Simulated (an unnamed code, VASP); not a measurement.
# ZnSe in VASP and in the unnamed code

File INCAR:

```
SYSTEM = ZnSe
ALGO     = Normal         ! electronic algorithm
EDIFF    = 1E-6           ! SCF threshold, eV
ENCUT    = 520            ! plane-wave cutoff, eV
GGA      = PE             ! functional
ISIF     = 2              ! what is computed and relaxed
ISMEAR   = -1             ! smearing method
LASPH    = .True.         ! aspherical terms in the spheres
LCHARG   = .False.        ! write CHGCAR
LREAL    = .False.        ! projectors in reciprocal space
LWAVE    = .False.        ! write WAVECAR
NBANDS   = 26             ! bands
NELM     = 100            ! most SCF steps
PREC     = Accurate       ! precision mode
SIGMA    = 0.02           ! smearing width, eV
```

KPOINTS

```
k-points
0
Gamma
  6 5 6
  0 0 0
```

POSCAR

```
ZnSe
1.0
   -2.8663503076      2.8663503076      0.0000000000
    0.0000000000      0.0000000000      5.7327006153
    2.8663503076      2.8663503076      0.0000000000
Zn Se
2 2
Direct
    0.0000000000      0.0000000000      0.0000000000
    0.5000000000      0.5000000000      0.5000000000
    0.0000000000      0.2500000000      0.5000000000
    0.5000000000      0.7500000000      0.0000000000
```

Input for the unnamed code:

```yaml
crystal:
  lattice:
    - [-2.8663503076, 2.8663503076, 0.0]
    - [0.0, 0.0, 5.7327006153]
    - [2.8663503076, 2.8663503076, 0.0]
  atoms:
    - { symbol: Zn, position: [0.0, 0.0, 0.0] }
    - { symbol: Zn, position: [0.5, 0.5, 0.5] }
    - { symbol: Se, position: [0.0, 0.25, 0.5] }
    - { symbol: Se, position: [0.5, 0.75, 0.0] }
kpoints:
  mp_grid: { grid: [6, 5, 6] }
scf:
  occupations: { method: fermi_dirac, width: 0.02 }
hamiltonian:
  xc: pbe
  pseudopotentials: { kind: paw }
output:
  forces: true
  stress: true
  eigenvalues: true
```

Alike in both runs: task single point; functional PBE; k mesh 6 × 5 × 6; occupations fermi-dirac, width 0.02 eV; no spin polarisation.

|  | VASP | unnamed code |
| --- | --- | --- |
| version | VASP 6.6.1 | unnamed code |
| potentials or method | VASP PAW PBE potentials, release 64 (Zn, Se) | PAW with the unnamed code's default frozen-core files, scalar-relativistic |
| plane-wave cutoff (eV) | 520 | 420 |
| valence electrons in the cell | 36 | 56 |

|  | VASP | unnamed code | unnamed code less VASP |
| --- | --- | --- | --- |
| gap on the k mesh at the Fermi level (eV) | 1.15 | 1.15 | -0.001 |
| pressure (GPa) | 0.2 | 0.0 | -0.19 |

VASP's potentials hold 36 valence electrons a cell and the unnamed code's 56, so a difference there can come from the potentials and not from the codes.

How long it took:

- unnamed code: 2.6 s of wall time on 3 threads of an Intel Xeon Platinum 8488C (Sapphire Rapids), started by `dft run input.yaml --threads 3 --pin off --max-ram 8192MiB --backend cpu --events-out ev --progress --plain --runs-dir out`.

Each time is that of a single run on a host shared with other jobs, which can slow it. A time includes anything else that the run computed. The unnamed code was a development build. These times show the scale of the cost.
